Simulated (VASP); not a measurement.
A run of VASP 6.6.1:

File INCAR:

```
SYSTEM = Ga27As26N
  ALGO = Normal
  EDIFF = 1E-8
  ENCUT = 520
  GGA = PE
  ISIF = 2
  ISMEAR = -1
  LASPH = .TRUE.
  LCHARG = .FALSE.
  LEFG = .TRUE.
  LREAL = Auto
  LUSENCCL = .FALSE.
  LWAVE = .FALSE.
  NBANDS = 276
  NELM = 100
  PREC = Accurate
  SIGMA = 0.01
```

Contents of KPOINTS:

```
k-points
0
G
  2 2 2
  0 0 0
```

The input POSCAR:

```
Ga27As26N
1.0
    0.0000000000      8.4805500000      8.4805500000
    8.4805500000      0.0000000000      8.4805500000
    8.4805500000      8.4805500000      0.0000000000
Ga N As
27 1 26
Direct
    0.0000000000      0.0000000000      0.0000000000
    0.0000000000      0.0000000000      0.3333333333
    0.0000000000      0.0000000000      0.6666666667
    0.0000000000      0.3333333333      0.0000000000
    0.0000000000      0.3333333333      0.3333333333
    0.0000000000      0.3333333333      0.6666666667
    0.0000000000      0.6666666667      0.0000000000
    0.0000000000      0.6666666667      0.3333333333
    0.0000000000      0.6666666667      0.6666666667
    0.3333333333      0.0000000000      0.0000000000
    0.3333333333      0.0000000000      0.3333333333
    0.3333333333      0.0000000000      0.6666666667
    0.3333333333      0.3333333333      0.0000000000
    0.3333333333      0.3333333333      0.3333333333
    0.3333333333      0.3333333333      0.6666666667
    0.3333333333      0.6666666667      0.0000000000
    0.3333333333      0.6666666667      0.3333333333
    0.3333333333      0.6666666667      0.6666666667
    0.6666666667      0.0000000000      0.0000000000
    0.6666666667      0.0000000000      0.3333333333
    0.6666666667      0.0000000000      0.6666666667
    0.6666666667      0.3333333333      0.0000000000
    0.6666666667      0.3333333333      0.3333333333
    0.6666666667      0.3333333333      0.6666666667
    0.6666666667      0.6666666667      0.0000000000
    0.6666666667      0.6666666667      0.3333333333
    0.6666666667      0.6666666667      0.6666666667
    0.0833333333      0.0833333333      0.0833333333
    0.0833333333      0.0833333333      0.4166666667
    0.0833333333      0.0833333333      0.7500000000
    0.0833333333      0.4166666667      0.0833333333
    0.0833333333      0.4166666667      0.4166666667
    0.0833333333      0.4166666667      0.7500000000
    0.0833333333      0.7500000000      0.0833333333
    0.0833333333      0.7500000000      0.4166666667
    0.0833333333      0.7500000000      0.7500000000
    0.4166666667      0.0833333333      0.0833333333
    0.4166666667      0.0833333333      0.4166666667
    0.4166666667      0.0833333333      0.7500000000
    0.4166666667      0.4166666667      0.0833333333
    0.4166666667      0.4166666667      0.4166666667
    0.4166666667      0.4166666667      0.7500000000
    0.4166666667      0.7500000000      0.0833333333
    0.4166666667      0.7500000000      0.4166666667
    0.4166666667      0.7500000000      0.7500000000
    0.7500000000      0.0833333333      0.0833333333
    0.7500000000      0.0833333333      0.4166666667
    0.7500000000      0.0833333333      0.7500000000
    0.7500000000      0.4166666667      0.0833333333
    0.7500000000      0.4166666667      0.4166666667
    0.7500000000      0.4166666667      0.7500000000
    0.7500000000      0.7500000000      0.0833333333
    0.7500000000      0.7500000000      0.4166666667
    0.7500000000      0.7500000000      0.7500000000
```

Potentials or basis: VASP PAW PBE potentials, release 64 (Ga_d, N, As).

Run with:

```console
$ cat potpaw_PBE.64/Ga_d/POTCAR potpaw_PBE.64/N/POTCAR potpaw_PBE.64/As/POTCAR > POTCAR
$ mpirun -np 1 vasp_std > vasp.out
```

Hardware: 1 × NVIDIA H100 80GB with 1 thread of Intel Xeon 8481C, with other jobs on the host.

Q: How long does it take, and how much memory?

A: It took 2.5 min on 1 × NVIDIA H100 80GB with 1 thread of Intel Xeon 8481C, on a shared host, peak memory 2.2 GiB. Counts: scf iterations 26, k points 3.
